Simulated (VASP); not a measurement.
## In3GaP4: single point with PBE

Crystal: In3GaP4.

```
CELL_PARAMETERS angstrom
5.84617 0.00000 0.00000
0.00000 5.84617 0.00000
0.00000 0.00000 5.84617
ATOMIC_POSITIONS crystal
In 0.50000 0.00000 0.50000
In 0.50000 0.50000 0.00000
In 0.00000 0.50000 0.50000
Ga 0.00000 0.00000 0.00000
P 0.23903 0.76097 0.76097
P 0.23903 0.23903 0.23903
P 0.76097 0.76097 0.23903
P 0.76097 0.23903 0.76097
```

- Program: VASP 6.6.1
- Task: single point
- Functional: PBE
- Potentials or basis: VASP PAW PBE potentials, release 64 (In_d, Ga_d, P)
- Cutoff: 520 eV
- k mesh: 6 × 6 × 6
- Occupations: gaussian, width 0.02 eV
- Spin: no spin polarisation
- Dipole correction: no
- Further INCAR settings: ALGO = Normal; EDIFF = 1e-06; NBANDS = 46

```
Pressure               : 0.0 GPa
Largest force          : 0.019 eV/Å
Band gap on the k mesh : 0.61 eV
```

Forces on the atoms (eV/Å):
```
In   0.000  0.000  0.000
In   0.000  0.000  0.000
In   0.000  0.000  0.000
Ga   0.000  0.000  0.000
P    0.011 -0.011 -0.011
P    0.011  0.011  0.011
P   -0.011 -0.011  0.011
P   -0.011  0.011 -0.011
```

Levels at points of the mesh, in eV from the valence-band top:
| k point | band 33 | band 34 | band 35 | band 36 | band 37 | band 38 | band 39 | band 40 |
| --- | --- | --- | --- | --- | --- | --- | --- | --- |
| (0.00, 0.00, 0.00) | -2.14 | 0.00 | 0.00 | 0.00 | 0.61 | 1.84 | 1.84 | 1.84 |
| (0.50, 0.00, 0.00) | -1.50 | -1.50 | -1.18 | -1.18 | 2.40 | 2.42 | 3.07 | 3.25 |
| (0.50, 0.50, 0.00) | -1.12 | -1.12 | -1.00 | -0.68 | 2.65 | 2.67 | 3.20 | 3.20 |
| (0.50, 0.50, 0.50) | -0.83 | -0.83 | -0.71 | -0.71 | 1.04 | 1.52 | 1.52 | 1.52 |

Run time: 3.8 min on 1 thread of AMD EPYC 9755 128-Core Processor, on a shared host, peak memory 0.39 GiB.

Caveat: semilocal functionals underestimate gaps, and a narrow one can read as zero; spin-orbit coupling is left out, which moves the levels of the heavy elements. A k mesh can miss the band edges.
